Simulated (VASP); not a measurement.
# ZnS (F-43m) in VASP: notebook, part 2 of 2

VASP 6.6.1. Earlier steps stand in the parts before.

**4. Single point, PBE0**

This run uses another cell than the first one, of 20.91 Å³/atom.

POSCAR reads:

```
ZnS
1.0
    0.0000000000      2.7549938462      2.7549938462
    2.7549938462      0.0000000000      2.7549938462
    2.7549938462      2.7549938462      0.0000000000
Zn S
1 1
Direct
    0.7500000000      0.7500000000      0.7500000000
    0.0000000000      0.0000000000      0.0000000000
```

INCAR.step1 reads:

```
SYSTEM = ZnS
PREC = Accurate ; ENCUT = 520
EDIFF = 1E-5 ; ISMEAR = -1
SIGMA = 0.05 ; LREAL = .FALSE.
LASPH = .TRUE. ; NELM = 60
ALGO = Normal ; ISIF = 2
LWAVE = .TRUE. ; LCHARG = .FALSE.
GGA = PE ; NBANDS = 16
```

INCAR.step2 reads:

```
SYSTEM = ZnS
PREC = Accurate ; ENCUT = 520
EDIFF = 1E-6 ; ISMEAR = -1
SIGMA = 0.05 ; LREAL = .FALSE.
LASPH = .TRUE. ; NELM = 60
ALGO = Normal ; ISIF = 2
LWAVE = .FALSE. ; LCHARG = .FALSE.
GGA = PE ; LHFCALC = .TRUE.
AEXX = 0.25 ; PRECFOCK = Normal
ISTART = 1 ; NBANDS = 16
```

KPOINTS reads:

```
Automatic mesh
0
G
  5 5 5
  0 0 0
```

Potentials or basis: VASP PAW PBE potentials, release 64 (Zn, S).

Launch:

```console
cat potpaw_PBE.64/Zn/POTCAR potpaw_PBE.64/S/POTCAR > POTCAR
cp INCAR.step1 INCAR
mpirun -np 1 vasp_std > vasp.out
cp INCAR.step2 INCAR
mpirun -np 1 vasp_std > vasp.out
```

OUTCAR:

```text
SYSTEM = ZnS
   PREC = Accurate
   ENCUT = 520
   EDIFF = 1E-6
   ISMEAR = -1
   LREAL = .FALSE.
   LASPH = .TRUE.
   NELM = 60
   ISIF = 2
   GGA = PE
   LHFCALC = .TRUE.
   AEXX = 0.25
   PRECFOCK = Normal
   ISTART = 1

 ion  position               nearest neighbor table
   1  0.750  0.750  0.750-   2 2.39   2 2.39   2 2.39   2 2.39
   2  0.000  0.000  0.000-   1 2.39   1 2.39   1 2.39   1 2.39

  LATTYP: Found a face centered cubic cell.
 ALAT       =     5.5099876924

  Lattice vectors:

 A1 = (   0.0000000000,   2.7549938462,   2.7549938462)
 A2 = (   2.7549938462,   0.0000000000,   2.7549938462)
 A3 = (   2.7549938462,   2.7549938462,   0.0000000000)

Analysis of symmetry for initial positions (statically):
=====================================================================
 Subroutine PRICEL returns:
 Original cell was already a primitive cell.

 Routine SETGRP: Setting up the symmetry group for a
 face centered cubic supercell.

 Subroutine GETGRP returns: Found 24 space group operations
 (whereof 24 operations were pure point group operations)
 out of a pool of 48 trial point group operations.
[... 153 lines left out ...]

  energy without entropy =       -8.91999051  energy(sigma->0) =       -8.91999051

 E-fermi :   1.5433     XC(G=0):  -7.3818

 val. band max:        0.4906372955   @ k =   0.0000   0.0000   0.0000
 cond. band min:       4.2400551760   @ k =   0.0000   0.0000   0.0000
 fundamental gap:      3.7494178805
 Fermi energy:         1.5432852804

 k-point     1 :       0.0000    0.0000    0.0000
  band No.  band energies     occupation
      1     -13.4817      2.00000
      2      -7.2272      2.00000
      3      -7.2272      2.00000
      4      -7.2272      2.00000
      5      -6.8439      2.00000
      6      -6.8439      2.00000
[... 167 lines left out ...]
      3      -7.0484      2.00000
      4      -6.9096      2.00000
      5      -6.8299      2.00000
      6      -6.5612      2.00000
[... 8 lines left out ...]
     15      15.8559      0.00000
     16      18.1026      0.00000

------------------------ aborting loop because EDIFF is reached ----------------------------------------

  FORCE on cell =-STRESS in cart. coord.  units (eV):
  Direction    XX          YY          ZZ          XY          YZ          ZX
  --------------------------------------------------------------------------------------
  -------------------------------------------------------------------------------------
  Total       -0.8915319     -0.8915319     -0.8915319     -0.0000000     -0.0000000      0.0000000
  in kB      -34.1551023    -34.1551023    -34.1551023     -0.0000000     -0.0000000      0.0000000
  external PRESSURE =     -34.1551023 kB  Pullay stress =       0.0000000 kB

 VOLUME and BASIS-vectors are now :
 -----------------------------------------------------------------------------
  energy-cutoff  :      520.00
  volume of cell :       41.82
      direct lattice vectors                 reciprocal lattice vectors
     0.000000000  2.754993846  2.754993846    -0.181488609  0.181488609  0.181488609
     2.754993846  0.000000000  2.754993846     0.181488609 -0.181488609  0.181488609
     2.754993846  2.754993846  0.000000000     0.181488609  0.181488609 -0.181488609

 POSITION                                       TOTAL-FORCE (eV/Angst)
 -----------------------------------------------------------------------------------
      4.13249      4.13249      4.13249        -0.000000     -0.000000     -0.000000
      0.00000      0.00000      0.00000         0.000000      0.000000      0.000000
 -----------------------------------------------------------------------------------
    total drift:                                0.000164      0.000102      0.000081

  FREE ENERGIE OF THE ION-ELECTRON SYSTEM (eV)
  ---------------------------------------------------
  free  energy   TOTEN  =        -8.9199905058 eV

  energy  without entropy=       -8.9199905058  energy(sigma->0) =       -8.91999051
```

OUTCAR.step1:

```text
SYSTEM = ZnS
   PREC = Accurate
   ENCUT = 520
   EDIFF = 1E-5
   ISMEAR = -1
   LREAL = .FALSE.
[... 395 lines left out ...]
      4.13249      4.13249      4.13249        -0.000000     -0.000000     -0.000000
      0.00000      0.00000      0.00000         0.000000      0.000000      0.000000
 -----------------------------------------------------------------------------------
    total drift:                               -0.000000     -0.000000     -0.000000

  FREE ENERGIE OF THE ION-ELECTRON SYSTEM (eV)
  ---------------------------------------------------
  free  energy   TOTEN  =        -6.8323491367 eV

  energy  without entropy=       -6.8323491362  energy(sigma->0) =       -6.83234914
```

OSZICAR.step1:

```text
N       E                     dE             d eps       ncg     rms          rms(c)
DAV:   1     0.835178749201E+02    0.83518E+02   -0.83265E+03   320   0.131E+03
DAV:   2    -0.177898693501E+01   -0.85297E+02   -0.79446E+02   336   0.254E+02
DAV:   3    -0.721217660161E+01   -0.54332E+01   -0.53937E+01   432   0.609E+01
DAV:   4    -0.726486342241E+01   -0.52687E-01   -0.52670E-01   360   0.619E+00
DAV:   5    -0.726542365061E+01   -0.56023E-03   -0.56021E-03   424   0.617E-01    0.615E+00
DAV:   6    -0.685115829630E+01    0.41427E+00   -0.74111E-01   480   0.291E+01    0.487E+00
DAV:   7    -0.683248679646E+01    0.18671E-01   -0.23848E-01   360   0.424E+00    0.252E+00
DAV:   8    -0.683185054648E+01    0.63625E-03   -0.49188E-03   408   0.696E-01    0.658E-01
DAV:   9    -0.683217268759E+01   -0.32214E-03   -0.11513E-03   352   0.273E-01    0.107E-01
DAV:  10    -0.683234943229E+01   -0.17674E-03   -0.17854E-04   392   0.148E-01    0.524E-02
DAV:  11    -0.683234913669E+01    0.29560E-06   -0.37757E-05   360   0.102E-01
   1 F= -.68323491E+01 E0= -.68323491E+01  d E =-.465841E-09
```

Run time: 9.4 min. Hardware: 1 thread of Intel Xeon Platinum 8488C (Sapphire Rapids), shared host; peak memory 0.17 GiB.

Results:

| Item | Value |
| --- | --- |
| Free energy | -8.9200 eV |
| Pressure | -3.4 GPa |
| Band gap on the k mesh | 3.75 eV |

Caveat: the cell stands under tension; the PAW data sets were made with another functional, which shifts forces and pressure a little.

**5. Summary**

| level | cell | share of exact exchange | gap on the mesh (eV) | pressure (GPa) |
| --- | --- | --- | --- | --- |
| r2SCANh | a = 3.770 Å, angles 60.0°, 2 atoms | 0.1 | 3.55 | 2.9 |
| r2SCANh | a = 3.796 Å, angles 60.0°, 2 atoms | 0.1 | 3.45 | 1.1 |
| PBE0 | a = 3.896 Å, angles 60.0°, 2 atoms | 0.25 | 3.75 | -3.4 |

Alike in all rows: task single point; potentials or basis VASP PAW PBE potentials, release 64 (Zn, S); no spin polarisation; k mesh 5 × 5 × 5; cutoff (eV) 520; smearing fermi-dirac 0.05 eV.

Caveats: the PAW data sets were made with another functional, which shifts forces and pressure a little; the cell stands under tension (at least some runs).

Absolute energies hang on the potentials; compare differences alone.
